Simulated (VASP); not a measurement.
# B2O (P-3m1) in VASP: a series of runs

Runs on B2O. Level: PBE. Tasks: relaxation of shape and atoms at fixed volume.

All numbers are computed with VASP 6.6.1; they aren't measurements. Logs are shortened: lines on timing, memory, paths and dates and some standing lists are left out, and cuts for length are marked.

## (1) The cell of the first run

It takes space group P-3m1 (No. 164, trigonal). Conventional cell: a = 2.590 Å, b = 2.590 Å, c = 11.573 Å, α = 90.00°, β = 90.00°, γ = 120.00°. B (site symmetry 3m) has 3 O at 1.60 Å and 1 B at 1.76 Å within 2.1 Å. Within 2.1 Å of B (site symmetry 3m) lie 3 B at 1.59 Å. Within 2.1 Å of O (site symmetry 3m) lie 3 B at 1.60 Å.

## (2) Relaxation of shape and atoms at fixed volume, PBE (11.21 Å³/atom)

INCAR reads:

```
SYSTEM = B2O
PREC     = Accurate       ! precision mode
ENCUT    = 600            ! plane-wave cutoff, eV
EDIFF    = 1E-6           ! SCF threshold, eV
ISMEAR   = 0              ! smearing method
SIGMA    = 0.1            ! smearing width, eV
LREAL    = .FALSE.        ! projectors in reciprocal space
LASPH    = .TRUE.         ! aspherical terms in the spheres
NELM     = 80             ! most SCF steps
ALGO     = Normal         ! electronic algorithm
ISIF     = 4              ! what is computed and relaxed
LWAVE    = .FALSE.        ! write WAVECAR
LCHARG   = .FALSE.        ! write CHGCAR
GGA      = PE             ! functional
IBRION   = 2              ! ionic algorithm
NSW      = 50             ! ionic steps
EDIFFG   = -0.01          ! ionic threshold
```

KPOINTS reads:

```
regular mesh
0
G
  18 18 4
  0 0 0
```

POSCAR reads:

```
B2O
1.0
    2.5901486096      0.0000000000      0.0000000000
   -1.2950743048      2.2431344955      0.0000000000
    0.0000000000      0.0000000000     11.5731055567
B O
4 2
Direct
    0.0000000000      0.0000000000      0.4237945784
    0.0000000000      0.0000000000      0.5762054216
    0.6666666667      0.3333333333      0.0230723828
    0.3333333333      0.6666666667      0.9769276172
    0.6666666667      0.3333333333      0.3753860210
    0.3333333333      0.6666666667      0.6246139790
```

Potentials or basis: VASP PAW PBE potentials, release 64 (B, O).

Run with:

```console
cat potpaw_PBE.64/B/POTCAR potpaw_PBE.64/O/POTCAR > POTCAR
mpirun -np 1 vasp_std > vasp.out
```

OUTCAR:

```text
SYSTEM = B2O
   PREC = Accurate
   ENCUT = 600
   EDIFF = 1E-6
   ISMEAR = 0
   LREAL = .FALSE.
   LASPH = .TRUE.
   NELM = 80
   ISIF = 4
   GGA = PE
   IBRION = 2
   NSW = 50
   EDIFFG = -0.01

 ion  position               nearest neighbor table
   1  0.000  0.000  0.424-   5 1.60   5 1.60   5 1.60   2 1.76
   2  0.000  0.000  0.576-   6 1.60   6 1.60   6 1.60   1 1.76
   3  0.667  0.333  0.023-   4 1.59   4 1.59   4 1.59
   4  0.333  0.667  0.977-   3 1.59   3 1.59   3 1.59
   5  0.667  0.333  0.375-   1 1.60   1 1.60   1 1.60
   6  0.333  0.667  0.625-   2 1.60   2 1.60   2 1.60

  LATTYP: Found a hexagonal cell.
 ALAT       =     2.5901486096
 C/A-ratio  =     4.4681241508

  Lattice vectors:

 A1 = (   2.5901486096,   0.0000000000,   0.0000000000)
 A2 = (  -1.2950743048,   2.2431344955,   0.0000000000)
 A3 = (   0.0000000000,   0.0000000000,  11.5731055567)

Analysis of symmetry for initial positions (statically):
=====================================================================
 Subroutine PRICEL returns:
 Original cell was already a primitive cell.

 Routine SETGRP: Setting up the symmetry group for a
 hexagonal supercell.

 Subroutine GETGRP returns: Found 12 space group operations
 (whereof 12 operations were pure point group operations)
 out of a pool of 24 trial point group operations.

The static configuration has the point symmetry D_3d.

Analysis of symmetry for dynamics (positions and initial velocities):
=====================================================================
 Subroutine PRICEL returns:
 Original cell was already a primitive cell.

 Routine SETGRP: Setting up the symmetry group for a
 hexagonal supercell.

 Subroutine GETGRP returns: Found 12 space group operations
 (whereof 12 operations were pure point group operations)
 out of a pool of 24 trial point group operations.

The dynamic configuration has the point symmetry D_3d.

 Subroutine INISYM returns: Found 12 space group operations
 (whereof 12 operations are pure point group operations),
 and found     1 'primitive' translations

----------------------------------------------------------------------------------------

                                     Primitive cell

  volume of cell :      67.2403

  direct lattice vectors                    reciprocal lattice vectors
     2.590148610  0.000000000  0.000000000     0.386078234  0.222902372  0.000000000
    -1.295074305  2.243134496  0.000000000     0.000000000  0.445804744  0.000000000
     0.000000000  0.000000000 11.573105557     0.000000000  0.000000000  0.086407231

  length of vectors
     2.590148610  2.590148610 11.573105557     0.445804744  0.445804744  0.086407231

  position of ions in fractional coordinates (direct lattice)
     0.000000000  0.000000000  0.423794578
     0.000000000  0.000000000  0.576205422
     0.666666667  0.333333333  0.023072383
     0.333333333  0.666666667  0.976927617
     0.666666667  0.333333333  0.375386021
     0.333333333  0.666666667  0.624613979

  ion indices of the primitive-cell ions
   primitive index   ion index
                 1           1
                 2           2
                 3           3
                 4           4
                 5           5
                 6           6

----------------------------------------------------------------------------------------

 KPOINTS: regular mesh

Automatic generation of k-mesh.
 Grid dimensions read from file:
 generate k-points for:   18   18    4

 Generating k-lattice:

  Cartesian coordinates                     Fractional coordinates (reciprocal lattice)
     0.021448791  0.012383465  0.000000000     0.055555556 -0.000000000  0.000000000
     0.000000000  0.024766930  0.000000000     0.000000000  0.055555556  0.000000000
     0.000000000  0.000000000  0.021601808     0.000000000  0.000000000  0.250000000

  Length of vectors
     0.024766930  0.024766930  0.021601808

  Shift w.r.t. Gamma in fractional coordinates (k-lattice)
     0.000000000  0.000000000  0.000000000

 Subroutine IBZKPT returns following result:
 ===========================================

 Found    138 irreducible k-points:

 Following reciprocal coordinates:
            Coordinates               Weight
  0.000000  0.000000  0.000000      1.000000
  0.055556 -0.000000  0.000000      6.000000
  0.111111 -0.000000  0.000000      6.000000
  0.166667 -0.000000  0.000000      6.000000
  0.222222 -0.000000  0.000000      6.000000
  0.277778 -0.000000  0.000000      6.000000
[... 16 lines left out ...]
  0.333333  0.111111  0.000000     12.000000
  0.388889  0.111111  0.000000     12.000000
 [... further k-points ...]
   k-points           NKPTS =    138   k-points in BZ     NKDIM =    138   number of bands    NBANDS=     16
   number of dos      NEDOS =    301   number of ions     NIONS =      6
   total plane-waves  NPLWV =  55296
   dimension x,y,z NGX =    24 NGY =   24 NGZ =   96
   dimension x,y,z NGXF=    48 NGYF=   48 NGZF=  192
   ions per type =               4   2
   NGX,Y,Z   is equivalent  to a cutoff of  15.40, 15.40, 13.79 a.u.
   NGXF,Y,Z  is equivalent  to a cutoff of  30.81, 30.81, 27.58 a.u.
 SYSTEM =  B2O
   PREC   = accura    normal or accurate (medium, high low for compatibility)
   ISTART =      0    job   : 0-new  1-cont  2-samecut
   ICHARG =      2    charge: 1-file 2-atom 10-const
   ISPIN  =      1    spin polarized calculation?
   LNONCOLLINEAR =      F non collinear calculations
   LSORBIT =      F    spin-orbit coupling
   LASPH  =      T    aspherical Exc in radial PAW
   ENCUT  =  600.0 eV  44.10 Ry    6.64 a.u.   5.17  5.17 23.11*2*pi/ulx,y,z
   NELM   =     80;   NELMIN=  2; NELMDL= -5     # of ELM steps
   EDIFF  = 0.1E-05   stopping-criterion for ELM
   LREAL  =      F    real-space projection
   EDIFFG = -.1E-01   stopping-criterion for IOM
   NSW    =     50    number of steps for IOM
   IBRION =      2    ionic relax: 0-MD 1-quasi-New 2-CG
   NFREE  =      1    steps in history (QN), initial steepest desc. (CG)
   ISIF   =      4    stress and relaxation
   ISYM   =      2    0-nonsym 1-usesym 2-fastsym
   POTIM  = 0.5000    time-step for ionic-motion
   TEBEG  =    0.0;   TEEND  =   0.0 temperature during run
   PSTRESS=    0.0 pullay stress
   NELECT =      24.0000    total number of electrons
   NUPDOWN=      -1.0000    fix difference up-down
   EMIN   =  10.00;   EMAX   =-10.00  energy-range for DOS
   EFERMI =   0.00;   METHOD = LEGACY
   ISMEAR =     0;   SIGMA  =   0.10  broadening in eV -4-tet -1-fermi 0-gaus
   EFERMI_NEDOS =   21; number of points for ismear=-14 and -15
   IALGO  =     38    algorithm
   IMIX   =      4    mixing-type and parameters
     AMIX     =   0.40;   BMIX     =  1.00
     AMIX_MAG =   1.60;   BMIX_MAG =  1.00
  volume/ion in A,a.u.               =      11.21        75.63
  Fermi-wavevector in a.u.,A,eV,Ry     =   1.161276  2.194493 18.348284  1.348561
  Thomas-Fermi vector in A             =   2.297849
   LORBIT       =      0    0 simple, 1 ext, 2 COOP (PROOUT), +10 PAW based schemes
   GGA     = PE    functional components
   LHFCALC =     F    Hartree Fock is set to
   AEXX    =    0.0000 exact exchange contribution
   IVDW    =     0    specifies the selected vdW correction
   LEPSILON=     F    determine dielectric tensor
   LRPA    =     F    only Hartree local field effects (RPA)
 conjugate gradient relaxation of ions
 non-spin polarized calculation
 Gauss-broadening in eV      SIGMA  =   0.10
  energy-cutoff  :      600.00
  volume of cell :       67.24
 maximum number of plane-waves:      2266
 NGX is ok and might be reduce to    24

--------------------------------------- Ionic step        1  -------------------------------------------

 number of electron      23.9999999 magnetization

 Free energy of the ion-electron system (eV)
  ---------------------------------------------------
  ext. energy  EPLUGINS =         0.00000000
  ---------------------------------------------------
  free energy    TOTEN  =       -39.61878569 eV

  energy without entropy =      -39.61373663  energy(sigma->0) =      -39.61626116

------------------------ aborting loop because EDIFF is reached ----------------------------------------

  FORCE on cell =-STRESS in cart. coord.  units (eV):
  Direction    XX          YY          ZZ          XY          YZ          ZX
  --------------------------------------------------------------------------------------
  -------------------------------------------------------------------------------------
  Total       -1.9688082     -1.9688082     -1.1361817     -0.0000000      0.0000000      0.0000000
  in kB      -46.9120142    -46.9120142    -27.0725050     -0.0000000      0.0000000      0.0000000
  external PRESSURE =     -40.2988445 kB  Pullay stress =       0.0000000 kB
[... 101 lines left out ...]
  FREE ENERGIE OF THE ION-ELECTRON SYSTEM (eV)
  ---------------------------------------------------
  free  energy   TOTEN  =       -39.6363699242 eV

  energy  without entropy=      -39.6300414379  energy(sigma->0) =      -39.63320568

[... ionic steps 4 to 13 ...]

--------------------------------------- Ionic step       14  -------------------------------------------

 number of electron      24.0000001 magnetization

------------------------ aborting loop because EDIFF is reached ----------------------------------------
[... 75 lines left out ...]
--------------------------------------- Ionic step       16  -------------------------------------------

 number of electron      24.0000001 magnetization

 Free energy of the ion-electron system (eV)
  ---------------------------------------------------
  ext. energy  EPLUGINS =         0.00000000
  ---------------------------------------------------
  free energy    TOTEN  =       -39.64119594 eV

  energy without entropy =      -39.63548835  energy(sigma->0) =      -39.63834215

 E-fermi :   2.3627     XC(G=0):  -8.8215

 val. band max:        2.3468208607   @ k =   0.3333   0.1111   0.2500
 cond. band min:       2.4536949387   @ k =  -0.1111   0.3333   0.2500
 fundamental gap:      0.1068740779
 Fermi energy:         2.3627264636

 k-point     1 :       0.0000    0.0000    0.0000
  band No.  band energies     occupation
      1     -21.3538      2.00000
      2     -20.8241      2.00000
      3     -10.1826      2.00000
      4      -8.2575      2.00000
      5      -3.8750      2.00000
      6      -3.0572      2.00000
[... 433 lines left out ...]
      3      -9.3318      2.00000
      4      -8.9208      2.00000
      5      -5.7421      2.00000
      6      -5.6618      2.00000
[... 8 lines left out ...]
     15       6.2712      0.00000
     16       8.2965      0.00000

 [... further k-points ...]

------------------------ aborting loop because EDIFF is reached ----------------------------------------

  FORCE on cell =-STRESS in cart. coord.  units (eV):
  Direction    XX          YY          ZZ          XY          YZ          ZX
  --------------------------------------------------------------------------------------
  -------------------------------------------------------------------------------------
  Total       -0.0951609     -0.0951609     -0.1515894      0.0000000      0.0000000      0.0000000
  in kB       -2.2674582     -2.2674582     -3.6120151      0.0000000      0.0000000      0.0000000
  external PRESSURE =      -2.7156439 kB  Pullay stress =       0.0000000 kB
[... 21 lines left out ...]
  FREE ENERGIE OF THE ION-ELECTRON SYSTEM (eV)
  ---------------------------------------------------
  free  energy   TOTEN  =       -39.6411959389 eV

  energy  without entropy=      -39.6354883538  energy(sigma->0) =      -39.63834215

 reached required accuracy - stopping structural energy minimisation
```

Wall time 11 min (1 thread of AMD EPYC 9R45 (Zen 5), shared host); peak memory 0.3 GiB.

What came out:

* Free energy: -39.6412 eV
* Energy gained by relaxing: 3.7 meV/atom
* Ionic steps: 16
* Pressure after relaxing: -0.3 GPa
* Largest force after relaxing: 0.009 eV/Å
* Band gap on the k mesh: zero (bands 12 and 13 overlap by 3.92 eV)

Forces on the atoms (eV/Å):
```
B    0.000  0.000  0.007
B    0.000  0.000 -0.007
B    0.000  0.000  0.005
B    0.000  0.000 -0.005
O    0.000  0.000  0.009
O    0.000  0.000 -0.009
```

Step by step:
| step | energy change (eV) | largest force (eV/Å) | pressure (GPa) | volume (Å³) |
| --- | --- | --- | --- | --- |
| 1 | 0.0000 | 0.3522 | -4.03 | 67.24 |
| 2 | -0.0154 | 0.2318 | -2.17 | 67.24 |
| 3 | -0.0176 | 0.3261 | -1.16 | 67.24 |
| 4 | -0.0174 | 0.3661 | -0.13 | 67.24 |
| 5 | -0.0206 | 0.1002 | -0.66 | 67.24 |
| 6 | -0.0213 | 0.0287 | -0.52 | 67.24 |
| 7 | -0.0213 | 0.0260 | -0.49 | 67.24 |
| 8 | -0.0215 | 0.0254 | -0.47 | 67.24 |
| 9 | -0.0219 | 0.0564 | -0.37 | 67.24 |
| 10 | -0.0220 | 0.1399 | -0.21 | 67.24 |
| 11 | -0.0221 | 0.1006 | -0.30 | 67.24 |
| 12 | -0.0222 | 0.0884 | -0.29 | 67.24 |
| 13 | -0.0223 | 0.0528 | -0.28 | 67.24 |
| 14 | -0.0224 | 0.0237 | -0.25 | 67.24 |
| 15 | -0.0224 | 0.0101 | -0.27 | 67.24 |
| 16 | -0.0224 | 0.0094 | -0.27 | 67.24 |

Final structure:
```xyz
6
Lattice="2.5708 0.0000 0.0000 -1.2854 2.2264 0.0000 0.0000 0.0000 11.7480" Properties=species:S:1:pos:R:3 pbc="T T T"
B     0.0000    0.0000    5.0004
B     0.0000    0.0000    6.7476
B     1.2854    0.7421    0.2570
B     0.0000    1.4842   11.4911
O     1.2854    0.7421    4.4472
O     0.0000    1.4842    7.3008
```

Caveat: this functional lacks dispersion, which binds layers or chains, so the pressure and a relaxed spacing across them are unreliable.

## (3) Relaxation of shape and atoms at fixed volume, PBE (11.53 Å³/atom)

This run uses another cell than the first one, of 11.53 Å³/atom.

INCAR reads:

```
SYSTEM = B2O
ALGO = Normal
EDIFF = 1E-6
EDIFFG = -0.01
ENCUT = 600
GGA = PE
IBRION = 2
ISIF = 4
ISMEAR = 0
LASPH = .TRUE.
LCHARG = .FALSE.
LREAL = .FALSE.
LWAVE = .FALSE.
NELM = 60
NSW = 50
PREC = Accurate
SIGMA = 0.1
```

KPOINTS reads:

```
k-points
0
G
  18 18 4
  0 0 0
```

POSCAR reads:

```
B2O
1.0
    2.5900379401      0.0000000000      0.0000000000
   -1.2950189700      2.2430386529      0.0000000000
    0.0000000000      0.0000000000     11.9112041412
B O
4 2
Direct
    0.0000000000      0.0000000000      0.4259771568
    0.0000000000      0.0000000000      0.5740228432
    0.6666666667      0.3333333333      0.0223397512
    0.3333333333      0.6666666667      0.9776602488
    0.6666666667      0.3333333333      0.3789556401
    0.3333333333      0.6666666667      0.6210443599
```

Potentials or basis: VASP PAW PBE potentials, release 64 (B, O).

Run with:

```console
cat potpaw_PBE.64/B/POTCAR potpaw_PBE.64/O/POTCAR > POTCAR
mpirun -np 1 vasp_std > vasp.out
```

OUTCAR:

```text
SYSTEM = B2O
   EDIFF = 1E-6
   EDIFFG = -0.01
   ENCUT = 600
   GGA = PE
   IBRION = 2
   ISIF = 4
   ISMEAR = 0
   LASPH = .TRUE.
   LREAL = .FALSE.
   NELM = 60
   NSW = 50
   PREC = Accurate

 ion  position               nearest neighbor table
   1  0.000  0.000  0.426-   5 1.60   5 1.60   5 1.60   2 1.76
   2  0.000  0.000  0.574-   6 1.60   6 1.60   6 1.60   1 1.76
   3  0.667  0.333  0.022-   4 1.59   4 1.59   4 1.59
   4  0.333  0.667  0.978-   3 1.59   3 1.59   3 1.59
   5  0.667  0.333  0.379-   1 1.60   1 1.60   1 1.60
   6  0.333  0.667  0.621-   2 1.60   2 1.60   2 1.60

  LATTYP: Found a hexagonal cell.
 ALAT       =     2.5900379401
 C/A-ratio  =     4.5988531507

  Lattice vectors:

 A1 = (   2.5900379401,   0.0000000000,   0.0000000000)
 A2 = (  -1.2950189700,   2.2430386529,   0.0000000000)
 A3 = (   0.0000000000,   0.0000000000,  11.9112041412)
[... 396 lines left out ...]

 E-fermi :   2.1477     XC(G=0):  -8.6371

 val. band max:        2.1365133319   @ k =   0.3333   0.1111   0.2500
 cond. band min:       2.2358186206   @ k =  -0.1111   0.3333   0.2500
 fundamental gap:      0.0993052887
 Fermi energy:         2.1476522930

 k-point     1 :       0.0000    0.0000    0.0000
  band No.  band energies     occupation
      1     -21.5485      2.00000
      2     -21.0184      2.00000
      3     -10.3835      2.00000
      4      -8.4540      2.00000
      5      -4.0657      2.00000
      6      -3.2609      2.00000
[... 433 lines left out ...]
      3      -9.5298      2.00000
      4      -9.1171      2.00000
      5      -5.9476      2.00000
      6      -5.8627      2.00000
[... 8 lines left out ...]
     15       6.0625      0.00000
     16       8.0857      0.00000

 [... further k-points ...]

------------------------ aborting loop because EDIFF is reached ----------------------------------------

  FORCE on cell =-STRESS in cart. coord.  units (eV):
  Direction    XX          YY          ZZ          XY          YZ          ZX
  --------------------------------------------------------------------------------------
  -------------------------------------------------------------------------------------
  Total       -0.1351145     -0.1351145     -0.1546263     -0.0000000      0.0000000      0.0000000
  in kB       -3.1283397     -3.1283397     -3.5801017     -0.0000000      0.0000000      0.0000000
  external PRESSURE =      -3.2789270 kB  Pullay stress =       0.0000000 kB
[... 21 lines left out ...]
  FREE ENERGIE OF THE ION-ELECTRON SYSTEM (eV)
  ---------------------------------------------------
  free  energy   TOTEN  =       -39.6409776121 eV

  energy  without entropy=      -39.6352235257  energy(sigma->0) =      -39.63810057

 reached required accuracy - stopping structural energy minimisation
```

Run time: 13 min. Hardware: 1 thread of AMD EPYC 9R45 (Zen 5), shared host; peak memory 0.3 GiB.

What came out:

```
Free energy                  : -39.6410 eV
Energy gained by relaxing    : 3.5 meV/atom
Ionic steps                  : 20
Pressure after relaxing      : -0.3 GPa
Largest force after relaxing : 0.007 eV/Å
Band gap on the k mesh       : zero (bands 12 and 13 overlap by 3.91 eV)
```

Forces on the atoms (eV/Å):
```
B    0.000  0.000  0.005
B    0.000  0.000 -0.005
B    0.000  0.000  0.000
B    0.000  0.000  0.000
O    0.000  0.000  0.007
O    0.000  0.000 -0.007
```

Step by step:
```csv
step,energy change (eV),largest force (eV/Å),pressure (GPa),volume (Å³)
1,0.0000,0.3421,-3.85,69.20
2,-0.0145,0.2262,-2.09,69.20
3,-0.0166,0.3189,-1.13,69.20
4,-0.0164,0.3590,-0.15,69.20
5,-0.0194,0.0960,-0.66,69.20
6,-0.0201,0.0271,-0.53,69.20
7,-0.0201,0.0248,-0.51,69.20
8,-0.0203,0.0235,-0.49,69.20
9,-0.0206,0.0568,-0.42,69.20
10,-0.0207,0.1407,-0.30,69.20
11,-0.0208,0.1003,-0.37,69.20
12,-0.0208,0.0919,-0.36,69.20
13,-0.0210,0.0674,-0.35,69.20
14,-0.0211,0.0185,-0.34,69.20
15,-0.0211,0.0154,-0.33,69.20
16,-0.0211,0.0141,-0.33,69.20
17,-0.0211,0.0137,-0.34,69.20
18,-0.0211,0.0118,-0.33,69.20
19,-0.0211,0.0104,-0.34,69.20
20,-0.0211,0.0074,-0.33,69.20
```

Final structure:
```yaml
crystal:
  lattice:
    - [2.57190, 0.00000, 0.00000]
    - [-1.28595, 2.22733, 0.00000]
    - [0.00000, 0.00000, 12.07977]
  atoms:
    - { symbol: B, position: [0.00000, 0.00000, 0.42769] }
    - { symbol: B, position: [0.00000, 0.00000, 0.57231] }
    - { symbol: B, position: [0.66667, 0.33333, 0.02118] }
    - { symbol: B, position: [0.33333, 0.66667, 0.97882] }
    - { symbol: O, position: [0.66667, 0.33333, 0.38192] }
    - { symbol: O, position: [0.33333, 0.66667, 0.61808] }
```

Caveat: this functional lacks dispersion, which binds layers or chains, so the pressure and a relaxed spacing across them are unreliable.

The gap in the log of VASP goes by the Fermi energy; the results here count the filled bands.